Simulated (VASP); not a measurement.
Crystal: PbS2.

```
Pb S
1.0
     1.91562    1.10599    5.40567
    -1.91562    1.10599    5.40567
     0.00000   -2.21197    5.40567
Pb S
1 2
Direct
  0.99876 0.99876 0.99876
  0.43780 0.43780 0.43780
  0.23010 0.23010 0.23010
```

Base run:

```yaml
Program: VASP 6.6.1
Functional: r2SCAN
Potentials_or_basis: VASP PAW PBE potentials, release 64 (Pb_d, S)
Cutoff: 550 eV
k_mesh: 6 × 6 × 6
Occupations: fermi-dirac, width 0.02 eV
Spin: no spin polarisation
```

Its results: band gap on the k mesh zero (bands 13 and 14 overlap by 1.09 eV); pressure 0.9 GPa; largest force 0.093 eV/Å.

Q: The run is repeated on the same cell with these changes: functional from r2SCAN to PBE; cutoff from 550 eV to 500 eV. What comes out?

A: Band gap on the k mesh zero (bands 13 and 14 overlap by 1.11 eV); pressure 2.4 GPa; largest force 0.195 eV/Å.

Caveats: spin-orbit coupling is left out, which moves the levels of the heavy elements; the PAW data sets were made with another functional, which shifts forces and pressure a little (at least some runs).

Wall-clock times with 3 atoms in the input: PBE single point, 1.9 min; r2SCAN single point, 5.5 min. They ran on one MPI rank of Intel Xeon 8481C. Launch command: `mpirun -np 1 vasp_std > vasp.out`. Each time covers all that its run computed. The hosts were shared, so the times are rough.
